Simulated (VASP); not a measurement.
Wanted: the native input for a VASP 6.6.1 run.

* Task: single point
* Functional: PBE
* Potentials or basis: VASP PAW PBE potentials, release 64 (Cd, S)
* Cutoff: 500 eV
* k mesh: 6 × 6 × 6
* Occupations: gaussian, width 0.1 eV
* Spin: no spin polarisation
* Dipole correction: no
* Further INCAR settings: ALGO = Normal; EDIFF = 1e-06; NBANDS = 16

The structure of CdS lies in POSCAR:

```
CdS
1.0
    0.0000000000      2.9593622266      2.9593622266
    2.9593622266      0.0000000000      2.9593622266
    2.9593622266      2.9593622266      0.0000000000
Cd S
1 1
Direct
    0.2500000000      0.2500000000      0.2500000000
    0.0000000000      0.0000000000      0.0000000000
```

The input as run:

INCAR

```
ALGO = Normal ; EDIFF = 1E-6
ENCUT = 500 ; GGA = PE
GGA_COMPAT = False ; ISIF = 2
ISMEAR = 0 ; LASPH = True
LCHARG = False ; LREAL = False
LWAVE = False ; NBANDS = 16
NELM = 120 ; PREC = Accurate
SIGMA = 0.1
```

KPOINTS

```
k-points
0
Gamma
  6 6 6
```

Potentials or basis: VASP PAW PBE potentials, release 64 (Cd, S).

Launch:

```bash
$ cat potpaw_PBE.64/Cd/POTCAR potpaw_PBE.64/S/POTCAR > POTCAR
$ mpirun -np 1 vasp_std > vasp.out
```

It gave:

The pressure is 0.5 GPa. The band gap on the k mesh is 1.05 eV.

Wall time 18 s on 1 thread of Intel Xeon 8259CL, with other jobs on the host, peak memory 0.18 GiB.
